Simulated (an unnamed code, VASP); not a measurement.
GaP4: VASP beside the unnamed code

```
Ga P
1.0
     9.01573    0.00000    0.00000
     0.00000    9.01573    0.00000
     0.00000    0.00000    9.01573
Ga P
2 8
Direct
  0.00000 0.00000 0.00000
  0.50000 0.50000 0.50000
  0.31197 0.31197 0.31197
  0.68803 0.68803 0.31197
  0.68803 0.31197 0.68803
  0.31197 0.68803 0.68803
  0.81197 0.81197 0.18803
  0.18803 0.18803 0.18803
  0.81197 0.18803 0.81197
  0.18803 0.81197 0.81197
```

Alike in both runs: functional PBE; k mesh 4 × 4 × 4; occupations gaussian, width 0.1 eV; no spin polarisation.

The unnamed code relaxed the structure, and its values are those at the end. VASP's run is a single point on that final structure, the one shown.

|  | VASP | unnamed code |
| --- | --- | --- |
| version | VASP 6.6.1 | unnamed code |
| potentials or method | VASP PAW PBE potentials, release 64 (Ga_d, P) | scalar-relativistic, plane waves, PAW |
| plane-wave cutoff (eV) | 520 | 420 |
| valence electrons in the cell | 66 | 66 |

VASP gave:

- gap on the k mesh at the Fermi level (eV): none
- pressure (GPa): 0.0
- rms of the force components (eV/Å): 0.053

Q: Estimate the unnamed code's values.

A: gap on the k mesh at the Fermi level (eV): none; pressure (GPa): 0.0; rms of the force components (eV/Å): 0.007.

A gap of «none» marks a metal or a gap that the smearing closes. The functional is the same, so the differences come from potentials, cutoffs and numerics.

How long it took:

|  | VASP | unnamed code |
| --- | --- | --- |
| wall time | not given | 86 s |
| run on | 1 core | 1 thread |
| processor | Intel Xeon Platinum 8488C (Sapphire Rapids) | Arm Neoverse V1 |
| launch command | `mpirun -np 1 vasp_std > vasp.out` | `dft run input.yaml --threads 1 --pin off --max-ram 2560MiB --backend cpu --events-out ev --progress --plain --runs-dir out` |

Each run was timed once on a shared host, so it is rough. The unnamed code's time covers its whole relaxation, of 3 steps. The unnamed code was a development build. These times show the scale of the cost.
